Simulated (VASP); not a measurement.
Set up this calculation in VASP 6.6.1, as the native input.

* Task: single point
* Functional: PBE
* Potentials or basis: VASP PAW PBE potentials, release 64 (Zn, O_h)
* Cutoff: 1340 eV
* k mesh: 12 × 12 × 6
* Occupations: gaussian, width 0.05 eV
* Spin: no spin polarisation
* Dipole correction: no
* Further INCAR settings: ALGO = Normal; EDIFF = 1e-06; NBANDS = 26

The structure of ZnO lies in POSCAR:

```
ZnO
1.0
    3.4620345017      0.0000000000      0.0000000000
   -1.7310172508      2.9982098273      0.0000000000
    0.0000000000      0.0000000000      4.7496165535
Zn O
2 2
Direct
    0.3333333333      0.6666666667      0.0015026883
    0.6666666667      0.3333333333      0.5015026883
    0.3333333333      0.6666666667      0.3805973117
    0.6666666667      0.3333333333      0.8805973117
```

This cell differs from its parent crystal: ratio of the length along z to the lengths across it x 0.85, volume and fractional coordinates fixed.

The input as run:

INCAR

```
ALGO = Normal ; EDIFF = 1E-6
ENCUT = 1340 ; GGA = PE
GGA_COMPAT = F ; ISIF = 2
ISMEAR = 0 ; LASPH = T
LCHARG = F ; LREAL = F
LWAVE = F ; NBANDS = 26
NELM = 120 ; PREC = Accurate
SIGMA = 0.05
```

KPOINTS

```
k-points
0
Gamma
  12 12 6
```

Potentials or basis: VASP PAW PBE potentials, release 64 (Zn, O_h).

Run with:

```sh
$ cat potpaw_PBE.64/Zn/POTCAR potpaw_PBE.64/O_h/POTCAR > POTCAR
$ mpirun -np 1 vasp_std > vasp.out
```

Results of the run:

```yaml
Pressure: 6.4 GPa
Largest_force: 2.347 eV/Å
Band_gap_on_the_k_mesh: 0.74 eV
```

Caveat: the stress differs along the axes, from -7 to 33 GPa; semilocal functionals underestimate gaps, and a narrow one can read as zero; forces of over 1 eV/Å act on the atoms, so gaps and moduli don't describe the material at rest.

Wall time 7.5 min on 1 thread of AMD EPYC 7R43 64-Core Processor (Zen 3) (shared host), peak memory 0.5 GiB.
